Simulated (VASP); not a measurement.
# Ba2SrN2 (P-3m1) in VASP: single point with PBE+D4

Aim: the single point of Ba2SrN2 with PBE+D4.

Program: VASP 6.6.1. These are calculated values, not measurements. Logs are shortened: lines on timing, memory, paths and dates and some standing lists are left out, and cuts for length are marked.

### 1 The cell of the first run

The structure is trigonal, space group P-3m1 (No. 164). The conventional cell has a = 3.830 Å, b = 3.830 Å, c = 10.290 Å, α = 90.00°, β = 90.00°, γ = 120.00°. Within 3.4 Å of Ba (site symmetry 3m) lie 3 N at 2.55 Å. Sr (site symmetry -3m) has 6 N at 2.76 Å and 6 Ba at 3.67 Å and 6 Sr at 3.83 Å within 3.9 Å. Within 3.4 Å of N (site symmetry 3m) lie 3 Ba at 2.55 Å and 3 Sr at 2.76 Å.

### 2 Single point, PBE+D4

Input file INCAR:

```
PREC = Accurate ; ENCUT = 600
EDIFF = 1E-6 ; ISMEAR = 0
SIGMA = 0.01 ; LREAL = False
LASPH = True ; NELM = 120
ALGO = Normal ; ISIF = 2
LWAVE = False ; LCHARG = True
GGA = PE ; IVDW = 13
LELF = True ; LVHAR = True
NBANDS = 28 ; GGA_COMPAT = False
```

Input file KPOINTS:

```
Automatic mesh
0
Gamma
  6 6 2
```

Input file POSCAR:

```
Ba2SrN2
1.0
    3.8297452656      0.0000000000      0.0000000000
   -1.9148726328      3.3166567530      0.0000000000
    0.0000000000      0.0000000000     10.2897574136
Ba Sr N
2 1 2
Direct
    0.6666666667      0.3333333333      0.2154780000
    0.3333333333      0.6666666667      0.7845220000
    0.0000000000      0.0000000000      0.5000000000
    0.6666666667      0.3333333333      0.6607440000
    0.3333333333      0.6666666667      0.3392560000
```

Potentials or basis: VASP PAW PBE potentials, release 64 (Ba_sv, Sr_sv, N).

Started as:

```sh
$ cat potpaw_PBE.64/Ba_sv/POTCAR potpaw_PBE.64/Sr_sv/POTCAR potpaw_PBE.64/N/POTCAR > POTCAR
$ mpirun -np 1 vasp_std > vasp.out
```

OUTCAR:

```text
PREC = Accurate
   ENCUT = 600
   EDIFF = 1E-6
   ISMEAR = 0
   LREAL = False
   LASPH = True
   NELM = 120
   ISIF = 2
   GGA = PE
   IVDW = 13

 ion  position               nearest neighbor table
   1  0.667  0.333  0.215-   5 2.55   5 2.55   5 2.55   3 3.67   3 3.67   3 3.67
   2  0.333  0.667  0.785-   4 2.55   4 2.55   4 2.55   3 3.67   3 3.67   3 3.67
   3  0.000  0.000  0.500-   4 2.76   5 2.76   4 2.76   5 2.76   4 2.76   5 2.76   1 3.67   2 3.67
                             2 3.67   1 3.67   1 3.67   2 3.67
   4  0.667  0.333  0.661-   2 2.55   2 2.55   2 2.55   3 2.76   3 2.76   3 2.76
   5  0.333  0.667  0.339-   1 2.55   1 2.55   1 2.55   3 2.76   3 2.76   3 2.76

  LATTYP: Found a hexagonal cell.
 ALAT       =     3.8297452656
 C/A-ratio  =     2.6867994344

  Lattice vectors:

 A1 = (   3.8297452656,   0.0000000000,   0.0000000000)
 A2 = (  -1.9148726328,   3.3166567530,   0.0000000000)
 A3 = (   0.0000000000,   0.0000000000,  10.2897574136)

Analysis of symmetry for initial positions (statically):
=====================================================================
 Subroutine PRICEL returns:
 Original cell was already a primitive cell.

 Routine SETGRP: Setting up the symmetry group for a
 hexagonal supercell.

 Subroutine GETGRP returns: Found 12 space group operations
 (whereof 12 operations were pure point group operations)
 out of a pool of 24 trial point group operations.

The static configuration has the point symmetry D_3d.

Analysis of symmetry for dynamics (positions and initial velocities):
=====================================================================
 Subroutine PRICEL returns:
 Original cell was already a primitive cell.

 Routine SETGRP: Setting up the symmetry group for a
 hexagonal supercell.

 Subroutine GETGRP returns: Found 12 space group operations
 (whereof 12 operations were pure point group operations)
 out of a pool of 24 trial point group operations.

The dynamic configuration has the point symmetry D_3d.

 Subroutine INISYM returns: Found 12 space group operations
 (whereof 12 operations are pure point group operations),
 and found     1 'primitive' translations

----------------------------------------------------------------------------------------

                                     Primitive cell

  volume of cell :     130.7000

  direct lattice vectors                    reciprocal lattice vectors
[... 84 lines left out ...]
   EDIFFG = 0.1E-04   stopping-criterion for IOM
   NSW    =      0    number of steps for IOM
   IBRION =     -1    ionic relax: 0-MD 1-quasi-New 2-CG
   NFREE  =      0    steps in history (QN), initial steepest desc. (CG)
   ISIF   =      2    stress and relaxation
   ISYM   =      2    0-nonsym 1-usesym 2-fastsym
   POTIM  = 0.5000    time-step for ionic-motion
   TEBEG  =    0.0;   TEEND  =   0.0 temperature during run
   PSTRESS=    0.0 pullay stress
   NELECT =      40.0000    total number of electrons
   NUPDOWN=      -1.0000    fix difference up-down
   EMIN   =  10.00;   EMAX   =-10.00  energy-range for DOS
   EFERMI =   0.00;   METHOD = LEGACY
   ISMEAR =     0;   SIGMA  =   0.01  broadening in eV -4-tet -1-fermi 0-gaus
   EFERMI_NEDOS =   21; number of points for ismear=-14 and -15
   IALGO  =     38    algorithm
   IMIX   =      4    mixing-type and parameters
     AMIX     =   0.40;   BMIX     =  1.00
     AMIX_MAG =   1.60;   BMIX_MAG =  1.00
  volume/ion in A,a.u.               =      26.14       176.40
  Fermi-wavevector in a.u.,A,eV,Ry     =   1.103239  2.084820 16.560147  1.217137
  Thomas-Fermi vector in A             =   2.239694
   LORBIT       =      0    0 simple, 1 ext, 2 COOP (PROOUT), +10 PAW based schemes
   GGA     = PE    functional components
   LHFCALC =     F    Hartree Fock is set to
   AEXX    =    0.0000 exact exchange contribution
   IVDW    =    13    specifies the selected vdW correction
   LEPSILON=     F    determine dielectric tensor
   LRPA    =     F    only Hartree local field effects (RPA)
 non-spin polarized calculation
 Gauss-broadening in eV      SIGMA  =   0.01
  energy-cutoff  :      600.00
  volume of cell :      130.70
 maximum number of plane-waves:      4379
 NGX is ok and might be reduce to    32

 number of electron      40.0000000 magnetization

 Free energy of the ion-electron system (eV)
  ---------------------------------------------------
  ext. energy  EPLUGINS =         0.00000000
  ---------------------------------------------------
  free energy    TOTEN  =       -24.06698238 eV

  energy without entropy =      -24.06676810  energy(sigma->0) =      -24.06687524

 E-fermi :   2.0989     XC(G=0):  -8.9012

 val. band max:        2.0690649401   @ k =   0.5000   0.0000   0.0000
 cond. band min:       2.1019488339   @ k =   0.5000   0.0000   0.5000
 fundamental gap:      0.0328838938
 Fermi energy:         2.0989033699

 k-point     1 :       0.0000    0.0000    0.0000
  band No.  band energies     occupation
      1     -31.1652      2.00000
      2     -24.4687      2.00000
      3     -24.4650      2.00000
      4     -13.5846      2.00000
      5     -13.0301      2.00000
      6     -13.0301      2.00000
[... 423 lines left out ...]
     27       6.9169      0.00000
     28       7.8667      0.00000

------------------------ aborting loop because EDIFF is reached ----------------------------------------

  DFT-D4 for vdW energy calculation

  Edisp (eV):   -0.95639

  FORCE on cell =-STRESS in cart. coord.  units (eV):
  Direction    XX          YY          ZZ          XY          YZ          ZX
  --------------------------------------------------------------------------------------
  -------------------------------------------------------------------------------------
  Total       2.30437     2.30437     2.21990     0.00000    -0.00000     0.00000
  in kB      28.24800    28.24800    27.21253     0.00000    -0.00000     0.00000
  external pressure =       27.90 kB  Pullay stress =        0.00 kB

 VOLUME and BASIS-vectors are now :
 -----------------------------------------------------------------------------
  energy-cutoff  :      600.00
  volume of cell :      130.70
      direct lattice vectors                 reciprocal lattice vectors
     3.829745266  0.000000000  0.000000000     0.261113973  0.150754219  0.000000000
    -1.914872633  3.316656753  0.000000000     0.000000000  0.301508439  0.000000000
     0.000000000  0.000000000 10.289757414     0.000000000  0.000000000  0.097184021

 POSITION                                       TOTAL-FORCE (eV/Angst)
 -----------------------------------------------------------------------------------
      1.91487      1.10555      2.21722         0.000000      0.000000     -0.612736
     -0.00000      2.21110      8.07254         0.000000     -0.000000      0.612736
      0.00000      0.00000      5.14488         0.000000     -0.000000      0.000000
      1.91487      1.10555      6.79890         0.000000     -0.000000     -0.277206
     -0.00000      2.21110      3.49086        -0.000000     -0.000000      0.277206
 -----------------------------------------------------------------------------------
    total drift:                                0.000000      0.000000      0.000000

  FREE ENERGIE OF THE ION-ELECTRON SYSTEM (eV)
  ---------------------------------------------------
  free  energy   TOTEN  =       -25.0233690572 eV

  energy  without entropy=      -25.0231547689  energy(sigma->0) =      -25.02326191
```

stdout:

```text
POSCAR found type information on POSCAR BaSrN
 POSCAR found :  3 types and       5 ions
 scaLAPACK will be used
 LDA part: xc-table for (Slater+PW92), standard interpolation
 POSCAR, INCAR and KPOINTS ok, starting setup
 FFT: planning ... GRIDC
 FFT: planning ... GRID_SOFT
 FFT: planning ... GRID
 WAVECAR not read
 entering main loop
```

Run time: 1.8 min. Hardware: 1 thread of Intel Xeon 8481C, shared host; peak memory 0.31 GiB.

Results:

```
Free energy                : -25.0234 eV
Pressure                   : 2.8 GPa
Largest force              : 0.613 eV/Å
Band gap on the k mesh     : zero (bands 20 and 21 overlap by 0.35 eV)
Dispersion energy per atom : -0.191 eV
```

Forces in eV/Å, atoms in the order of the input:
```
Ba   0.000  0.000 -0.613
Ba   0.000  0.000  0.613
Sr   0.000  0.000  0.000
N    0.000  0.000 -0.277
N    0.000  0.000  0.277
```

Stress tensor (GPa, compression positive):
```
2.82 0.00 0.00
0.00 2.82 0.00
0.00 0.00 2.72
```

Levels at points of the mesh, in eV from the Fermi level:
```
           k point  band 17  band 18  band 19  band 20  band 21  band 22  band 23  band 24
(0.00, 0.00, 0.00)    -0.76    -0.76    -0.36    -0.36    -0.34     3.39     3.52     4.44
(0.50, 0.00, 0.00)    -0.41    -0.32    -0.12    -0.03     1.32     2.36     2.54     3.85
(0.00, 0.00, 0.50)    -0.77    -0.77    -0.36    -0.36    -0.04     2.54     4.06     4.55
(0.50, 0.00, 0.50)    -0.44    -0.32    -0.07     0.00     1.54     2.09     2.60     3.42
```

Caveat: semilocal functionals underestimate gaps, and a narrow one can read as zero; spin-orbit coupling is left out, which moves the levels of the heavy elements.

The gap in the log of VASP goes by the Fermi energy; the results here count the filled bands.